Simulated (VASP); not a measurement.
Here is a VASP 6.6.1 calculation.

INCAR

```
PREC = Accurate
ENCUT = 520
EDIFF = 1E-7
ISMEAR = 0
SIGMA = 0.1
LREAL = F
LASPH = T
NELM = 150
ALGO = Normal
ISIF = 2
LWAVE = F
LCHARG = F
MAGMOM = 0 0 0
LORBIT = 11
LSORBIT = T
GGA_COMPAT = F
LORBMOM = T
LMAXMIX = 4
GGA = PE
NBANDS = 25
```

File KPOINTS:

```
Automatic mesh
0
Gamma
  18 18 18
```

The input POSCAR:

```
W
1.0
    0.0000000000      2.0185031151      2.0185031151
    2.0185031151      0.0000000000      2.0185031151
    2.0185031151      2.0185031151      0.0000000000
W
1
Direct
    0.0000000000      0.0000000000      0.0000000000
```

Potentials or basis: VASP PAW PBE potentials, release 64 (W_sv).

The run is started by

```sh
$ cat potpaw_PBE.64/W_sv/POTCAR > POTCAR
$ mpirun -np 1 vasp_ncl > vasp.out
```

Q: Predict the pressure.

A: 1.7 GPa.

Q: Predict the net moment.

A: 0.00 μB per cell.

Moments on the atoms (μB; x, y, z):
```
W   0.00 0.00 0.00
```

The PBE single point with spin-orbit coupling behind this took 2 min on one MPI rank of Intel Xeon Platinum 8259CL (Skylake/Cascade Lake). The host was shared with other jobs.
